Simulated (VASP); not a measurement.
B2N, 3 atoms in the cell. It takes space group I4/mmm (No. 139, tetragonal). Conventional cell: a = 2.379 Å, b = 2.379 Å, c = 7.740 Å, α = 90.00°, β = 90.00°, γ = 90.00°. B (site symmetry 4mm) has 5 N at 2.09 to 2.63 Å and 9 B at 2.18 to 2.48 Å within 2.8 Å. Within 2.8 Å of N (site symmetry 4/mmm) lie 10 B at 2.09 to 2.63 Å and 4 N at 2.38 Å. 

| Property | Result |
| --- | --- |
| Program | VASP 6.6.1 |
| Task | single point |
| Functional | PBE |
| Potentials or basis | VASP PAW PBE potentials, release 64 (B, N) |
| Cutoff | 600 eV |
| k mesh | 10 × 10 × 10 |
| Occupations | gaussian, width 0.1 eV |
| Spin | collinear spin, ferromagnetic start |
| Starting moments | [0.0, 0.0, 1.0] μB |
| Dipole correction | no |
| Further INCAR settings | ALGO = Normal; EDIFF = 1e-06; NBANDS = 16 |

Potentials or basis: VASP PAW PBE potentials, release 64 (B, N).

Launch:

```bash
$ cat potpaw_PBE.64/B/POTCAR potpaw_PBE.64/N/POTCAR > POTCAR
$ mpirun -np 1 vasp_std > vasp.out
```

Hardware: 1 thread of Intel(R) Xeon(R) Processor (Emerald Rapids), with other jobs on the host.

Problem. Estimate the wall time of this run.

Solution. It took 110 s on 1 thread of Intel(R) Xeon(R) Processor (Emerald Rapids), on a shared host, peak memory 0.27 GiB. Counts: scf iterations 13, k points 102.
